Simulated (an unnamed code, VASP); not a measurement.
# MgCd3Te4: VASP beside the unnamed code

```
CELL_PARAMETERS angstrom
4.32632 0.00000 0.00000
-2.16316 3.74670 0.00000
0.00000 0.00000 14.02043
ATOMIC_POSITIONS crystal
Mg 0.33333 0.66667 0.49800
Cd 0.33333 0.66667 0.99800
Cd 0.66667 0.33333 0.24800
Cd 0.66667 0.33333 0.74800
Te 0.33333 0.66667 0.18700
Te 0.33333 0.66667 0.68700
Te 0.66667 0.33333 0.43700
Te 0.66667 0.33333 0.93700
```

Alike in both runs: task relaxation of cell and atoms; functional PBE; k mesh 6 × 6 × 2; occupations gaussian, width 0.1 eV; no spin polarisation.

|  | VASP | unnamed code |
| --- | --- | --- |
| version | VASP 6.6.1 | unnamed code |
| potentials or method | VASP PAW PBE potentials, release 64 (Mg, Cd, Te), cutoff 600 eV | scalar-relativistic, plane waves, PAW |
| valence electrons in the cell | 62 | 134 |

The unnamed code gave:

- gap on the k mesh at the Fermi level, each at its own relaxed structure (eV): 0.92
- relaxed volume (Å³/atom): 35.64
- relaxed length of the cell vector where the two differ most in proportion (Å): 15.213

Q: Which values does VASP return?

A: gap on the k mesh at the Fermi level, each at its own relaxed structure (eV): 0.90; relaxed volume (Å³/atom): 35.90; relaxed length of the cell vector where the two differ most in proportion (Å): 15.264.

VASP's potentials hold 62 valence electrons a cell and the unnamed code's 134, so a difference there can come from the potentials and not from the codes.

Neither program's run includes spin-orbit coupling. Noted on VASP's run: the volume moved by over 15 %.

Time and hardware:

- unnamed code: 49 s of wall time on 1 thread of an AMD EPYC 9R45 (Zen 5), started by `dft run input.yaml --threads 1 --pin off --max-ram 2560MiB --backend cpu --events-out ev --progress --plain --runs-dir out`.

Each time is that of a single run on a shared host, so it is rough. The unnamed code's time covers its whole relaxation, of 5 steps. The unnamed code was a development build.
